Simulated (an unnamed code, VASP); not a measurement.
**Two plane-wave programs on Al3C2**

```xyz
5
Lattice="1.6370 0.9451 7.5434 -1.6370 0.9451 7.5434 0.0000 -1.8903 7.5434" Properties=species:S:1:pos:R:3 pbc="T T T"
Al    0.0000    0.0000    0.0000
Al    0.0000    0.0000    4.7908
Al    0.0000    0.0000   17.8393
C     0.0000    0.0000    9.0701
C     0.0000    0.0000   13.5600
```

Change from the starting cell: species swapped into the Bi2Se3 type (R-3m, No. 166).

Alike in both runs: task relaxation of cell and atoms; functional PBE; k mesh 6 × 6 × 6; occupations gaussian, width 0.1 eV; no spin polarisation.

```csv
,VASP,unnamed code
version,VASP 6.6.1,unnamed code
potentials or method,"VASP PAW PBE potentials, release 64 (Al, C), cutoff 600 eV","scalar-relativistic, plane waves, PAW"
valence electrons in the cell,17,17
```

```csv
,VASP,unnamed code,unnamed code less VASP
"gap on the k mesh at the Fermi level, each at its own relaxed structure (eV)",none,none,-
relaxed volume (Å³/atom),11.47,11.50,+0.033
relaxed length of the cell vector where the two differ most in proportion (Å),6.994,7.011,+0.0163
```

A gap of «none» marks a metal or a gap that the smearing closes.

The k mesh is coarse, so the values compare programs but aren't converged. Noted on VASP's run: the volume moved by over 15 %.

How long it took:

- unnamed code: 26 s of wall time on 1 thread of an Intel Xeon at 2.7 GHz, started by `dft run input.yaml --threads 1 --pin off --max-ram 2560MiB --backend cpu --events-out ev --progress --plain --runs-dir out`.

Each time is that of a single run on a host shared with other jobs, which can slow it. The unnamed code's time covers its whole relaxation, of 13 steps. The unnamed code was a development build.
